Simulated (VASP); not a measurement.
The system is NiO.

```
Ni O
1.0
     2.78306    0.00000    0.00000
    -1.39153    2.41020    2.71613
     0.00000    0.00000    5.43226
Ni O
2 2
Direct
  0.00000 0.00000 0.00000
  0.00000 0.00000 0.50000
  0.66667 0.33333 0.08333
  0.66667 0.33333 0.58333
```

Base run:

```yaml
Program: VASP 6.6.1
Functional: LDA
Potentials_or_basis: VASP PAW LDA potentials, release 64 (Ni, O)
Cutoff: 600 eV
k_mesh: 8 × 8 × 8
Occupations: gaussian, width 0.05 eV
Spin: collinear spin, ferromagnetic start
Starting_moments: "[2.0, 2.0, 0.0, 0.0] μB"
Hubbard_terms: Ni d U = 3.0 eV
```

Its results: band gap on the k mesh zero (filled and empty bands overlap); pressure -13.3 GPa; net moment 4.00 μB per cell; site moments Ni +1.58; O +0.37 μB; largest force 0.003 eV/Å.

Task: The run is repeated on the same cell with these changes: spin from collinear spin, ferromagnetic start to collinear spin, antiferromagnetic start; moments at the start from [2.0, 2.0, 0.0, 0.0] to [1.65, -1.65, 0.0, 0.0]. What comes out?

Result: Band gap on the k mesh 0.34 eV; pressure -14.5 GPa; net moment 0.00 μB per cell; site moments Ni +1.53, -1.53; O +0.00 μB; largest force 0.279 eV/Å.

Caveats: the stress differs along the axes, from -19 to -10 GPa (at least some runs); the stress differs along the axes, from -20 to -11 GPa (at least some runs).

A k mesh can miss the band edges.

Two timed runs behind this (LDA+U single point; inputs of 4 atoms) took 10 min of wall time each, on one MPI rank of virtual AMD Turin. Launch command: `mpirun -np 1 vasp_std > vasp.out`. The hosts were shared with other jobs, which can slow a run.
